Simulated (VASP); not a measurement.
A run of VASP 6.6.1 is set up as follows.

Contents of INCAR:

```
SYSTEM = MgI2
PREC = Accurate
ENCUT = 600
EDIFF = 1E-6
ISMEAR = 0
SIGMA = 0.01
LREAL = .False.
LASPH = .True.
NELM = 120
ALGO = Normal
ISIF = 2
LWAVE = .False.
LCHARG = .True.
LELF = .True.
LVHAR = .True.
NBANDS = 15
GGA_COMPAT = .False.
```

File KPOINTS:

```
Automatic mesh
0
Gamma
  6 6 2
  0 0 0
```

File POSCAR:

```
MgI2
1.0
    4.1566377955      0.0000000000      0.0000000000
   -2.0783188977      3.5997539252      0.0000000000
    0.0000000000      0.0000000000      6.8756120274
Mg I
1 2
Direct
    0.0000000000      0.0000000000      0.0000000000
    0.3333333333      0.6666666667      0.2425739793
    0.6666666667      0.3333333333      0.7574260207
```

Potentials or basis: VASP PAW LDA potentials, release 64 (Mg, I).

Run with:

```sh
$ cat potpaw_LDA.64/Mg/POTCAR potpaw_LDA.64/I/POTCAR > POTCAR
$ mpirun -np 1 vasp_std > vasp.out
```

(1) Predict the pressure.

(2) Estimate the band gap on the k mesh.

(3) Predict the largest force.

Answers

(1) -1.6 GPa.

(2) 3.36 eV (least direct gap 3.42 eV).

(3) 0.164 eV/Å.

Caveat: the k points lie up to 0.46 Å⁻¹ apart; spin-orbit coupling is left out, which moves the levels of the heavy elements.

The LDA single point behind this (3 atoms in its input) took 27 s (wall time) on one MPI rank of Intel Xeon 8481C. The host was shared with other jobs.
